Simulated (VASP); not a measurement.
Runs of VASP 6.6.1 on ZnSe. It takes space group F-43m (No. 216, cubic). Conventional cell: a = 5.668 Å, b = 5.668 Å, c = 5.668 Å, α = 90.00°, β = 90.00°, γ = 90.00°. Zn (site symmetry -43m) has 4 Se at 2.45 Å within 3.2 Å. Within 3.2 Å of Se (site symmetry -43m) lie 4 Zn at 2.45 Å. 

```tsv
k mesh	gap on the mesh (eV)	pressure (GPa)
6 × 6 × 6	1.29	2.4
4 × 4 × 4	(a)	2.7
14 × 14 × 14	1.29	2.3
12 × 12 × 12	1.29	2.3
```

Alike in all rows: task single point; level PBE; potentials or basis VASP PAW PBE potentials, release 64 (Zn, Se); no spin polarisation; cell as given; cutoff (eV) 500; smearing gaussian 0.02 eV.

Question: Fill in the values left out.

Answer: (a) 1.28.

Caveats: some runs use coarse meshes.

A k mesh can miss the band edges, and the runs leave out spin-orbit coupling on Se.

Cost: 4 timed runs behind this (PBE single point; inputs of 2 atoms) took 14 to 62 s of wall time each, on one MPI rank of Intel Xeon (Emerald Rapids) or Intel Xeon 8481C. Launch command: `mpirun -np 1 vasp_std > vasp.out`. The hosts were shared with other jobs.
